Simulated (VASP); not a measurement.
HPbNO4, 14 atoms in the cell. The typed cell holds 14 atoms: a = 6.859 Å, b = 4.229 Å, c = 8.026 Å, α = 90.00°, β = 114.99°, γ = 90.00°.  This cell differs from its parent crystal: atoms moved at random.

| Property | Result |
| --- | --- |
| Program | VASP 6.6.1 |
| Task | single point |
| Functional | PBE |
| Potentials or basis | VASP PAW PBE potentials, release 64 (H, Pb_d, N, O) |
| Cutoff | 520 eV |
| k mesh | 5 × 6 × 4 |
| Occupations | fermi-dirac, width 0.05 eV |
| Spin | no spin polarisation |
| Dipole correction | no |
| Further INCAR settings | ALGO = Normal; EDIFF = 1e-06; NBANDS = 57 |

Potentials or basis: VASP PAW PBE potentials, release 64 (H, Pb_d, N, O).

Command:

```sh
$ cat potpaw_PBE.64/H/POTCAR potpaw_PBE.64/Pb_d/POTCAR potpaw_PBE.64/N/POTCAR potpaw_PBE.64/O/POTCAR > POTCAR
$ mpirun -np 1 vasp_std > vasp.out
```

Hardware: 1 thread of AMD EPYC 9755 128-Core Processor (shared host).

How long does it take, and how much memory?

Run time: 16 min on 1 thread of AMD EPYC 9755 128-Core Processor (shared host), peak memory 0.67 GiB. Counts: scf iterations 15, k points 62.
